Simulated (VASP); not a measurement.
# Cr (Fm-3m) in VASP: further runs

Cr is run at these levels: LDA; tasks: single point, relaxation of cell and atoms.

All numbers are computed with VASP 6.6.1; they aren't measurements. Logs are shortened: lines on timing, memory, paths and dates and some standing lists are left out, and cuts for length are marked.

**1. The cell of the first run**

It takes space group Fm-3m (No. 225, cubic). Conventional cell: a = 3.545 Å, b = 3.545 Å, c = 3.545 Å, α = 90.00°, β = 90.00°, γ = 90.00°. Cr (site symmetry m-3m) has 12 Cr at 2.51 Å within 3.3 Å.

**2. Single point, LDA**

The input, INCAR:

```
ALGO = Normal
EDIFF = 1E-6
ENCUT = 500
GGA = CA
GGA_COMPAT = F
ISIF = 2
ISMEAR = -1
LASPH = T
LCHARG = F
LREAL = F
LWAVE = F
NBANDS = 12
NELM = 120
PREC = Accurate
SIGMA = 0.1
```

The input, KPOINTS:

```
k-points
0
Gamma
  15 15 15
```

The input, POSCAR:

```
Cr
1.0
    0.0000000000      1.7726654200      1.7726654200
    1.7726654200      0.0000000000      1.7726654200
    1.7726654200      1.7726654200      0.0000000000
Cr
1
Direct
    0.0000000000      0.0000000000      0.0000000000
```

Potentials or basis: VASP PAW LDA potentials, release 64 (Cr_pv).

On the command line:

```sh
> cat potpaw_LDA.64/Cr_pv/POTCAR > POTCAR
> mpirun -np 1 vasp_std > vasp.out
```

OUTCAR:

```text
EDIFF = 1E-6
   ENCUT = 500
   GGA = CA
   ISIF = 2
   ISMEAR = -1
   LASPH = T
   LREAL = F
   NELM = 120
   PREC = Accurate

 ion  position               nearest neighbor table
   1  0.000  0.000  0.000-

  LATTYP: Found a face centered cubic cell.
 ALAT       =     3.5453308400

  Lattice vectors:

 A1 = (   0.0000000000,   1.7726654200,   1.7726654200)
 A2 = (   1.7726654200,   0.0000000000,   1.7726654200)
 A3 = (   1.7726654200,   1.7726654200,   0.0000000000)

Analysis of symmetry for initial positions (statically):
=====================================================================
 Subroutine PRICEL returns:
 Original cell was already a primitive cell.

 Routine SETGRP: Setting up the symmetry group for a
 face centered cubic supercell.

 Subroutine GETGRP returns: Found 48 space group operations
 (whereof 48 operations were pure point group operations)
 out of a pool of 48 trial point group operations.

The static configuration has the point symmetry O_h .

Analysis of symmetry for dynamics (positions and initial velocities):
=====================================================================
 Subroutine PRICEL returns:
 Original cell was already a primitive cell.

 Routine SETGRP: Setting up the symmetry group for a
 face centered cubic supercell.

 Subroutine GETGRP returns: Found 48 space group operations
 (whereof 48 operations were pure point group operations)
 out of a pool of 48 trial point group operations.

The dynamic configuration has the point symmetry O_h .

 Subroutine INISYM returns: Found 48 space group operations
 (whereof 48 operations are pure point group operations),
 and found     1 'primitive' translations

----------------------------------------------------------------------------------------

                                     Primitive cell

  volume of cell :      11.1406

  direct lattice vectors                    reciprocal lattice vectors
     0.000000000  1.772665420  1.772665420    -0.282061124  0.282061124  0.282061124
     1.772665420  0.000000000  1.772665420     0.282061124 -0.282061124  0.282061124
     1.772665420  1.772665420  0.000000000     0.282061124  0.282061124 -0.282061124

  length of vectors
     2.506927479  2.506927479  2.506927479     0.488544197  0.488544197  0.488544197

  position of ions in fractional coordinates (direct lattice)
     0.000000000  0.000000000  0.000000000

  ion indices of the primitive-cell ions
   primitive index   ion index
                 1           1

----------------------------------------------------------------------------------------

 KPOINTS: k-points

Automatic generation of k-mesh.
 Grid dimensions read from file:
 generate k-points for:   15   15   15

 Generating k-lattice:

  Cartesian coordinates                     Fractional coordinates (reciprocal lattice)
    -0.018804075  0.018804075  0.018804075     0.066666667  0.000000000  0.000000000
     0.018804075 -0.018804075  0.018804075     0.000000000  0.066666667  0.000000000
     0.018804075  0.018804075 -0.018804075     0.000000000  0.000000000  0.066666667

  Length of vectors
     0.032569613  0.032569613  0.032569613

  Shift w.r.t. Gamma in fractional coordinates (k-lattice)
     0.000000000  0.000000000  0.000000000

 Subroutine IBZKPT returns following result:
 ===========================================

 Found    120 irreducible k-points:

 Following reciprocal coordinates:
            Coordinates               Weight
  0.000000  0.000000  0.000000      1.000000
  0.066667  0.000000  0.000000      8.000000
  0.133333  0.000000  0.000000      8.000000
  0.200000  0.000000  0.000000      8.000000
  0.266667  0.000000  0.000000      8.000000
  0.333333  0.000000  0.000000      8.000000
[... 16 lines left out ...]
  0.133333  0.133333  0.000000      6.000000
  0.200000  0.133333  0.000000     24.000000
 [... further k-points ...]
   k-points           NKPTS =    120   k-points in BZ     NKDIM =    120   number of bands    NBANDS=     12
   number of dos      NEDOS =    301   number of ions     NIONS =      1
   total plane-waves  NPLWV =   5832
   dimension x,y,z NGX =    18 NGY =   18 NGZ =   18
   dimension x,y,z NGXF=    36 NGYF=   36 NGZF=   36
   ions per type =               1
   NGX,Y,Z   is equivalent  to a cutoff of  11.94, 11.94, 11.94 a.u.
   NGXF,Y,Z  is equivalent  to a cutoff of  23.87, 23.87, 23.87 a.u.
 SYSTEM =  unknown system
   PREC   = accura    normal or accurate (medium, high low for compatibility)
   ISTART =      0    job   : 0-new  1-cont  2-samecut
   ICHARG =      2    charge: 1-file 2-atom 10-const
   ISPIN  =      1    spin polarized calculation?
   LNONCOLLINEAR =      F non collinear calculations
   LSORBIT =      F    spin-orbit coupling
   LASPH  =      T    aspherical Exc in radial PAW
   ENCUT  =  500.0 eV  36.75 Ry    6.06 a.u.   4.57  4.57  4.57*2*pi/ulx,y,z
   NELM   =    120;   NELMIN=  2; NELMDL= -5     # of ELM steps
   EDIFF  = 0.1E-05   stopping-criterion for ELM
   LREAL  =      F    real-space projection
   EDIFFG = 0.1E-04   stopping-criterion for IOM
   NSW    =      0    number of steps for IOM
   IBRION =     -1    ionic relax: 0-MD 1-quasi-New 2-CG
   NFREE  =      0    steps in history (QN), initial steepest desc. (CG)
   ISIF   =      2    stress and relaxation
   ISYM   =      2    0-nonsym 1-usesym 2-fastsym
   POTIM  = 0.5000    time-step for ionic-motion
   TEBEG  =    0.0;   TEEND  =   0.0 temperature during run
   PSTRESS=    0.0 pullay stress
   NELECT =      12.0000    total number of electrons
   NUPDOWN=      -1.0000    fix difference up-down
   EMIN   =  10.00;   EMAX   =-10.00  energy-range for DOS
   EFERMI =   0.00;   METHOD = LEGACY
   ISMEAR =    -1;   SIGMA  =   0.10  broadening in eV -4-tet -1-fermi 0-gaus
   EFERMI_NEDOS =   21; number of points for ismear=-14 and -15
   IALGO  =     38    algorithm
   IMIX   =      4    mixing-type and parameters
     AMIX     =   0.40;   BMIX     =  1.00
     AMIX_MAG =   1.60;   BMIX_MAG =  1.00
  volume/ion in A,a.u.               =      11.14        75.18
  Fermi-wavevector in a.u.,A,eV,Ry     =   1.678154  3.171251 38.316738  2.816201
  Thomas-Fermi vector in A             =   2.762293
   LORBIT       =      0    0 simple, 1 ext, 2 COOP (PROOUT), +10 PAW based schemes
   GGA     = CA    functional components
   LHFCALC =     F    Hartree Fock is set to
   AEXX    =    0.0000 exact exchange contribution
   IVDW    =     0    specifies the selected vdW correction
   LEPSILON=     F    determine dielectric tensor
   LRPA    =     F    only Hartree local field effects (RPA)
 non-spin polarized calculation
  energy-cutoff  :      500.00
  volume of cell :       11.14
 maximum number of plane-waves:       295
   NGX =  9   NGY =  9   NGZ =  9

 number of electron      11.9999992 magnetization

 Free energy of the ion-electron system (eV)
  ---------------------------------------------------
  ext. energy  EPLUGINS =         0.00000000
  ---------------------------------------------------
  free energy    TOTEN  =       -10.24242517 eV

  energy without entropy =      -10.18815591  energy(sigma->0) =      -10.21529054

 E-fermi :  11.0577     XC(G=0): -14.1996

 val. band max:       11.0207884161   @ k =   0.2000   0.1333   0.0667
 cond. band min:      11.0830284883   @ k =   0.4000   0.1333   0.0000
 fundamental gap:      0.0622400722
 Fermi energy:        11.0577197028

 k-point     1 :       0.0000    0.0000    0.0000
  band No.  band energies     occupation
      1     -30.7970      2.00000
      2     -30.7970      2.00000
      3     -30.7970      2.00000
      4       3.4140      2.00000
      5      10.5671      1.98531
      6      10.5671      1.98531
      7      10.5671      1.98531
      8      12.4533      0.00000
      9      12.4533      0.00000
     10      16.8940      0.00000
     11      31.3176      0.00000
     12      37.2427      0.00000

 k-point     2 :       0.0667    0.0000    0.0000
  band No.  band energies     occupation
      1     -30.8453      2.00000
      2     -30.8029      2.00000
      3     -30.8029      2.00000
      4       3.6054      2.00000
      5      10.4734      1.99422
      6      10.6325      1.97194
      7      10.6325      1.97194
      8      12.4160      0.00000
      9      12.4160      0.00000
     10      16.8940      0.00000
     11      31.4187      0.00000
     12      35.7702      0.00000

 k-point     3 :       0.1333    0.0000    0.0000
  band No.  band energies     occupation
      1     -30.9804      2.00000
      2     -30.8196      2.00000
      3     -30.8196      2.00000
      4       4.1548      2.00000
      5      10.2358      1.99946
      6      10.7877      1.87407
      7      10.7877      1.87407
      8      12.3506      0.00000
      9      12.3506      0.00000
     10      16.8939      0.00000
     11      31.3492      0.00000
     12      33.5201      0.00000

 k-point     4 :       0.2000    0.0000    0.0000
  band No.  band energies     occupation
      1     -31.1767      2.00000
      2     -30.8442      2.00000
      3     -30.8442      2.00000
      4       4.9768      2.00000
      5       9.9784      1.99996
      6      10.8992      1.65990
      7      10.8992      1.65990
      8      12.4002      0.00000
      9      12.4002      0.00000
     10      16.8937      0.00000
     11      29.7140      0.00000
     12      32.5625      0.00000

 k-point     5 :       0.2667    0.0000    0.0000
  band No.  band energies     occupation
      1     -31.3978      2.00000
      2     -30.8721      2.00000
      3     -30.8721      2.00000
      4       5.8835      2.00000
      5       9.9109      1.99998
      6      10.8404      1.79555
      7      10.8404      1.79555
      8      12.6887      0.00000
      9      12.6887      0.00000
     10      16.8936      0.00000
     11      27.2596      0.00000
     12      32.0286      0.00000
[... 228 lines left out ...]
      1     -31.0590      2.00000
      2     -30.8637      2.00000
      3     -30.8184      2.00000
      4       4.5611      2.00000
      5      10.0442      1.99992
      6      10.8853      1.69735
      7      10.9141      1.61573
      8      12.0935      0.00006
      9      12.5712      0.00000
     10      16.8939      0.00000
     11      31.1209      0.00000
     12      32.6540      0.00000

 k-point    22 :      -0.0667    0.0667    0.0000
  band No.  band energies     occupation
      1     -30.9123      2.00000
      2     -30.8302      2.00000
      3     -30.8047      2.00000
      4       3.9163      2.00000
      5      10.3105      1.99886
      6      10.7274      1.92908
      7      10.7563      1.90641
      8      12.2540      0.00001
      9      12.4782      0.00000
     10      16.8939      0.00000
     11      31.5231      0.00000
     12      34.4488      0.00000

 k-point    23 :       0.1333    0.1333    0.0000
  band No.  band energies     occupation
      1     -30.9758      2.00000
      2     -30.8594      2.00000
      3     -30.8594      2.00000
      4       4.3927      2.00000
      5       9.9541      1.99997
      6      11.0057      1.25440
      7      11.0057      1.25440
      8      11.8745      0.00057
      9      12.6548      0.00000
     10      16.8938      0.00000
     11      31.8766      0.00000
     12      34.1800      0.00000

 k-point    24 :       0.2000    0.1333    0.0000
  band No.  band energies     occupation
      1     -31.1032      2.00000
      2     -30.8909      2.00000
      3     -30.8824      2.00000
      4       4.9985      2.00000
      5       9.6651      2.00000
      6      11.1257      0.67257
      7      11.2162      0.34023
      8      11.7722      0.00158
      9      12.7652      0.00000
     10      16.8938      0.00000
     11      31.5460      0.00000
     12      32.6930      0.00000

 [... further k-points ...]

------------------------ aborting loop because EDIFF is reached ----------------------------------------

  FORCE on cell =-STRESS in cart. coord.  units (eV):
  Direction    XX          YY          ZZ          XY          YZ          ZX
  --------------------------------------------------------------------------------------
  -------------------------------------------------------------------------------------
  Total       -0.0057721     -0.0057721     -0.0057721      0.0000000      0.0000000      0.0000000
  in kB       -0.8301073     -0.8301073     -0.8301073      0.0000000      0.0000000      0.0000000
  external PRESSURE =      -0.8301073 kB  Pullay stress =       0.0000000 kB

 VOLUME and BASIS-vectors are now :
 -----------------------------------------------------------------------------
  energy-cutoff  :      500.00
  volume of cell :       11.14
      direct lattice vectors                 reciprocal lattice vectors
     0.000000000  1.772665420  1.772665420    -0.282061124  0.282061124  0.282061124
     1.772665420  0.000000000  1.772665420     0.282061124 -0.282061124  0.282061124
     1.772665420  1.772665420  0.000000000     0.282061124  0.282061124 -0.282061124

 POSITION                                       TOTAL-FORCE (eV/Angst)
 -----------------------------------------------------------------------------------
      0.00000      0.00000      0.00000         0.000000     -0.000000      0.000000
 -----------------------------------------------------------------------------------
    total drift:                                0.000000     -0.000000      0.000000

  FREE ENERGIE OF THE ION-ELECTRON SYSTEM (eV)
  ---------------------------------------------------
  free  energy   TOTEN  =       -10.2424251686 eV

  energy  without entropy=      -10.1881559095  energy(sigma->0) =      -10.21529054
```

Run time: 14 s. Hardware: 1 thread of Intel Xeon Platinum 8259CL at 2.50GHz (Skylake/Cascade Lake), shared host; peak memory 0.12 GiB.

What came out:

| Item | Value |
| --- | --- |
| Free energy | -10.2424 eV |
| Pressure | -0.1 GPa |
| Band gap on the k mesh | zero (band 6 reaches 13.73 eV, above the bottom of band 7 at 10.57 eV) |

Caveat: the run has no spin polarisation.

**3. Relaxation of cell and atoms, LDA**

This run uses another cell than the first one, of 11.99 Å³/atom, 1.076 times its volume.

The input, INCAR:

```
SYSTEM = Cr
PREC = Accurate ; ENCUT = 500
EDIFF = 1E-7 ; ISMEAR = -1
SIGMA = 0.1 ; LREAL = .FALSE.
LASPH = .TRUE. ; NELM = 120
ALGO = Normal ; ISIF = 3
LWAVE = .FALSE. ; LCHARG = .FALSE.
GGA = CA ; IBRION = 2
NSW = 80 ; EDIFFG = -0.01
GGA_COMPAT = .FALSE. ; NELMIN = 4
```

The input, KPOINTS:

```
regular mesh
0
G
  15 15 15
  0 0 0
```

The input, POSCAR:

```
Cr
1.0
    0.0000000000      1.8167431579      1.8167431579
    1.8167431579      0.0000000000      1.8167431579
    1.8167431579      1.8167431579      0.0000000000
Cr
1
Direct
    0.0000000000      0.0000000000      0.0000000000
```

Potentials or basis: VASP PAW LDA potentials, release 64 (Cr_pv).

On the command line:

```sh
> cat potpaw_LDA.64/Cr_pv/POTCAR > POTCAR
> mpirun -np 1 vasp_std > vasp.out
```

It took 41 s on 1 thread of Intel Xeon Platinum 8259CL at 2.50GHz (Skylake/Cascade Lake), shared host; peak memory 0.13 GiB.

The run converged. Its results:

- Free energy: -10.2431 eV
- Relaxed volume: 11.15 Å³/atom
- Relaxed cell: a = 2.507 Å, b = 2.507 Å, c = 2.507 Å, α = 60.00°, β = 60.00°, γ = 60.00°
- Space group after relaxing (to 0.05 Å): Fm-3m (No. 225)
- Energy gained by relaxing: 49.3 meV/atom
- Ionic steps: 4
- Pressure after relaxing: -0.1 GPa
- Band gap on the k mesh: zero (band 6 reaches 13.72 eV, above the bottom of band 7 at 10.56 eV)

Step by step:
```csv
step,energy change (eV),largest force (eV/Å),pressure (GPa),volume (Å³)
1,0.0000,0.0000,-17.45,11.99
2,0.1053,0.0000,43.04,9.87
3,-0.0492,0.0000,-0.72,11.17
4,-0.0493,0.0000,-0.10,11.15
```

Final structure:
```yaml
crystal:
  lattice:
    - [0.00000, 1.77295, 1.77295]
    - [1.77295, 0.00000, 1.77295]
    - [1.77295, 1.77295, 0.00000]
  atoms:
    - { symbol: Cr, position: [0.00000, 0.00000, 0.00000] }
```

Levels at points of the mesh, in eV from the Fermi level:
| k point | band 4 | band 5 | band 6 | band 7 | band 8 | band 9 |
| --- | --- | --- | --- | --- | --- | --- |
| (0.00, 0.00, 0.00) | -7.64 | -0.49 | -0.49 | -0.49 | 1.39 | 1.39 |

Caveat: the run has no spin polarisation.

(Continued in part 2 of 2.)
